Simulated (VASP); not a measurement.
A run of VASP 6.6.1 is set up as follows.

Contents of INCAR:

```
SYSTEM = Al36O
ALGO = Normal
EDIFF = 1E-7
ENCUT = 520
GGA = PS
ISIF = 2
ISMEAR = 1
LASPH = .True.
LCHARG = .True.
LELF = .True.
LREAL = Auto
LVHAR = .True.
LWAVE = .False.
NBANDS = 81
NELM = 60
PREC = Accurate
SIGMA = 0.1
```

Contents of KPOINTS:

```
k-points
0
Gamma
  2 2 2
  0 0 0
```

The input POSCAR:

```
Al36O
1.0
    0.0000000000      6.0583944000      6.0583944000
    6.0583944000      0.0000000000      6.0583944000
    8.0778592000      8.0778592000      0.0000000000
Al O
36 1
Direct
    0.0030000500      0.0057074700     -0.0050918700
    0.0006140100      0.0039762500      0.2444027200
    0.0069720900     -0.0078359400      0.5009128600
    0.0021075000      0.0069240900      0.7476395700
    0.0051259300      0.3355414800     -0.0050347200
    0.0036982300      0.3331152900      0.2472201000
    0.0056593300      0.3364933800      0.4971298700
    0.0140578400      0.3409451400      0.7415431600
   -0.0016788200      0.6705493100      0.0016330400
   -0.0026083800      0.6693746200      0.2462954300
   -0.0127517300      0.6797672200      0.4892147700
   -0.0120684700      0.6806744100      0.7587163300
    0.3355857300     -0.0067181300      0.0033430700
    0.3368720100     -0.0075468200      0.2519758000
    0.3346673500     -0.0097401700      0.5001804900
    0.3397406200     -0.0187871200      0.7531728200
    0.3373419500      0.3315796700      0.0036564600
    0.3362943200      0.3304156600      0.2442398500
    0.3537150800      0.3117760200      0.4800104500
    0.3564853600      0.3136930800      0.7680215400
    0.3346818800      0.6641346100      0.0006721900
    0.3323249300      0.6625063600      0.2530845800
    0.3268788900      0.6537742800      0.5062136600
    0.3313243400      0.6622716900      0.7508056000
    0.6687305600      0.0016548800     -0.0018436500
    0.6662106900     -0.0009017600      0.2496672400
    0.6703554400     -0.0026553000      0.4986321400
    0.6705960200     -0.0026592500      0.7492508800
    0.6752881700      0.3310077200     -0.0041336600
    0.6744479000      0.3322519700      0.2445341500
    0.6865988600      0.3280953800      0.4945790200
    0.6776782100      0.3331110600      0.7476094400
    0.6637027700      0.6672815400      0.0035102300
    0.6621890100      0.6648459900      0.2529383900
    0.6609555900      0.6656500600      0.5002449400
    0.6757028100      0.6608131300      0.7469324900
    0.2630085500      0.4047736700      0.6242351100
```

Potentials or basis: VASP PAW PBE potentials, release 64 (Al, O).

The run is started by

```console
$ cat potpaw_PBE.64/Al/POTCAR potpaw_PBE.64/O/POTCAR > POTCAR
$ mpirun -np 1 vasp_std > vasp.out
```

Question: What does it give for the pressure?

Answer: 0.1 GPa.

Question: What does it give for the largest force?

Answer: 0.128 eV/Å.

Stress tensor (GPa, compression positive):
```
 0.33  1.27 -0.06
 1.27  0.33 -0.06
-0.06 -0.06 -0.49
```

Caveat: the k points lie up to 0.45 Å⁻¹ apart, too coarse for converged energies and pressures of a metal; the PAW data sets were made with another functional, which shifts forces and pressure a little.

Cost: the PBEsol single point behind this (37 atoms in its input) took 21 min on one MPI rank of virtual AMD Turin. The host was shared, so the time is rough.
